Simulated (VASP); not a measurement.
# Hf (P6_3/mmc) in VASP: further runs, part 2 of 2

VASP 6.6.1. Earlier steps stand in the parts before.

## (3) Single point, LDA

Contents of INCAR:

```
PREC = Accurate ; ENCUT = 500
EDIFF = 1E-6 ; ISMEAR = -1
SIGMA = 0.1 ; LREAL = F
LASPH = T ; NELM = 120
ALGO = Normal ; ISIF = 2
LWAVE = F ; LCHARG = T
LELF = T ; LVHAR = T
NBANDS = 17 ; GGA_COMPAT = F
```

Contents of KPOINTS:

```
Automatic mesh
0
Gamma
  16 16 9
```

Contents of POSCAR:

```
Hf
1.0
    2.2874821999      0.0000000000      0.0000000000
   -1.1437410999      1.9810176958      0.0000000000
    0.0000000000      0.0000000000      3.9527417086
Hf
2
Direct
    0.3333333333      0.6666666667      0.2500000000
    0.6666666667      0.3333333333      0.7500000000
```

Potentials or basis: VASP PAW LDA potentials, release 64 (Hf_pv).

Launch:

```console
> cat potpaw_LDA.64/Hf_pv/POTCAR > POTCAR
> mpirun -np 1 vasp_std > vasp.out
```

OUTCAR:

```text
PREC = Accurate
   ENCUT = 500
   EDIFF = 1E-6
   ISMEAR = -1
   LREAL = F
   LASPH = T
   NELM = 120
   ISIF = 2

 ion  position               nearest neighbor table
   1  0.333  0.667  0.250-   2 2.38   2 2.38   2 2.38   2 2.38   2 2.38   2 2.38   2 3.30   2 3.30
                             2 3.30   2 3.30   2 3.30   2 3.30
   2  0.667  0.333  0.750-   1 2.38   1 2.38   1 2.38   1 2.38   1 2.38   1 2.38   1 3.30   1 3.30
                             1 3.30   1 3.30   1 3.30   1 3.30

  LATTYP: Found a hexagonal cell.
 ALAT       =     2.2874821999
 C/A-ratio  =     1.7279879637

  Lattice vectors:

 A1 = (   2.2874821999,   0.0000000000,   0.0000000000)
 A2 = (  -1.1437410999,   1.9810176958,   0.0000000000)
 A3 = (   0.0000000000,   0.0000000000,   3.9527417086)

Analysis of symmetry for initial positions (statically):
=====================================================================
 Subroutine PRICEL returns:
 Original cell was already a primitive cell.

 Routine SETGRP: Setting up the symmetry group for a
 hexagonal supercell.

 Subroutine GETGRP returns: Found 24 space group operations
 (whereof 12 operations were pure point group operations)
 out of a pool of 24 trial point group operations.

The static configuration has the point symmetry D_3d.
 The point group associated with its full space group is D_6h.

Analysis of symmetry for dynamics (positions and initial velocities):
=====================================================================
 Subroutine PRICEL returns:
 Original cell was already a primitive cell.

 Routine SETGRP: Setting up the symmetry group for a
 hexagonal supercell.

 Subroutine GETGRP returns: Found 24 space group operations
 (whereof 12 operations were pure point group operations)
 out of a pool of 24 trial point group operations.

The dynamic configuration has the point symmetry D_3d.
 The point group associated with its full space group is D_6h.

 Subroutine INISYM returns: Found 24 space group operations
 (whereof 12 operations are pure point group operations),
[... 115 lines left out ...]
     AMIX     =   0.40;   BMIX     =  1.00
     AMIX_MAG =   1.60;   BMIX_MAG =  1.00
  volume/ion in A,a.u.               =       8.96        60.44
  Fermi-wavevector in a.u.,A,eV,Ry     =   1.698387  3.209486 39.246256  2.884518
  Thomas-Fermi vector in A             =   2.778896
   LORBIT       =      0    0 simple, 1 ext, 2 COOP (PROOUT), +10 PAW based schemes
   GGA     = CA    functional components
   LHFCALC =     F    Hartree Fock is set to
   AEXX    =    0.0000 exact exchange contribution
   IVDW    =     0    specifies the selected vdW correction
   LEPSILON=     F    determine dielectric tensor
   LRPA    =     F    only Hartree local field effects (RPA)
 non-spin polarized calculation
  energy-cutoff  :      500.00
  volume of cell :       17.91
 maximum number of plane-waves:       476
 NGX is ok and might be reduce to    18

 number of electron      19.9999999 magnetization

 Free energy of the ion-electron system (eV)
  ---------------------------------------------------
  ext. energy  EPLUGINS =         0.00000000
  ---------------------------------------------------
  free energy    TOTEN  =        -4.52179906 eV

  energy without entropy =       -4.49159010  energy(sigma->0) =       -4.50669458

 E-fermi :  13.6337     XC(G=0): -16.3466

 val. band max:       13.6314892440   @ k =   0.1875  -0.0000   0.0000
 cond. band min:      13.6361793402   @ k =   0.0625  -0.0000   0.2222
 fundamental gap:      0.0046900962
 Fermi energy:        13.6336525890

 k-point     1 :       0.0000    0.0000    0.0000
  band No.  band energies     occupation
      1     -22.2717      2.00000
      2     -13.3767      2.00000
      3     -13.3767      2.00000
      4     -13.2660      2.00000
      5     -12.4421      2.00000
      6     -12.4421      2.00000
[... 457 lines left out ...]
      4     -16.6813      2.00000
      5     -15.4301      2.00000
      6     -14.6471      2.00000
[... 9 lines left out ...]
     16      26.0080      0.00000
     17      27.2600      0.00000

 [... further k-points ...]

------------------------ aborting loop because EDIFF is reached ----------------------------------------

  FORCE on cell =-STRESS in cart. coord.  units (eV):
  Direction    XX          YY          ZZ          XY          YZ          ZX
  --------------------------------------------------------------------------------------
  -------------------------------------------------------------------------------------
  Total       51.2542742     51.2542742     51.1870574      0.0000000      0.0000000     -0.0000000
  in kB     4584.5441106   4584.5441105   4578.5317690      0.0000001      0.0000000     -0.0000000
  external PRESSURE =    4582.5399967 kB  Pullay stress =       0.0000000 kB

 VOLUME and BASIS-vectors are now :
 -----------------------------------------------------------------------------
  energy-cutoff  :      500.00
  volume of cell :       17.91
      direct lattice vectors                 reciprocal lattice vectors
     2.287482200  0.000000000  0.000000000     0.437161872  0.252395524  0.000000000
    -1.143741100  1.981017696  0.000000000     0.000000000  0.504791049  0.000000000
     0.000000000  0.000000000  3.952741709     0.000000000  0.000000000  0.252988956

 POSITION                                       TOTAL-FORCE (eV/Angst)
 -----------------------------------------------------------------------------------
     -0.00000      1.32068      0.98819         0.000000      0.000000      0.000000
      1.14374      0.66034      2.96456        -0.000000      0.000000      0.000000
 -----------------------------------------------------------------------------------
    total drift:                                0.000000     -0.000000      0.000000

  FREE ENERGIE OF THE ION-ELECTRON SYSTEM (eV)
  ---------------------------------------------------
  free  energy   TOTEN  =        -4.5217990603 eV

  energy  without entropy=       -4.4915900997  energy(sigma->0) =       -4.50669458
```

stdout:

```text
POSCAR found type information on POSCAR Hf
 POSCAR found :  1 types and       2 ions
 scaLAPACK will be used
 LDA part: xc-table for (Slater(with rela. corr.)+CA(PZ))
 , standard interpolation
 POSCAR, INCAR and KPOINTS ok, starting setup
 FFT: planning ... GRIDC
 FFT: planning ... GRID_SOFT
 FFT: planning ... GRID
 WAVECAR not read
 entering main loop
```

Wall time 38 s (1 thread of Intel Xeon 8481C, shared host); peak memory 0.15 GiB.

Results:

```yaml
Free_energy: -4.5218 eV
Pressure: 458.3 GPa
Band_gap_on_the_k_mesh: zero (bands 10 and 11 overlap by 1.81 eV)
```

Caveat: the cell stands under pressure; spin-orbit coupling is left out, which moves the levels of the heavy elements.
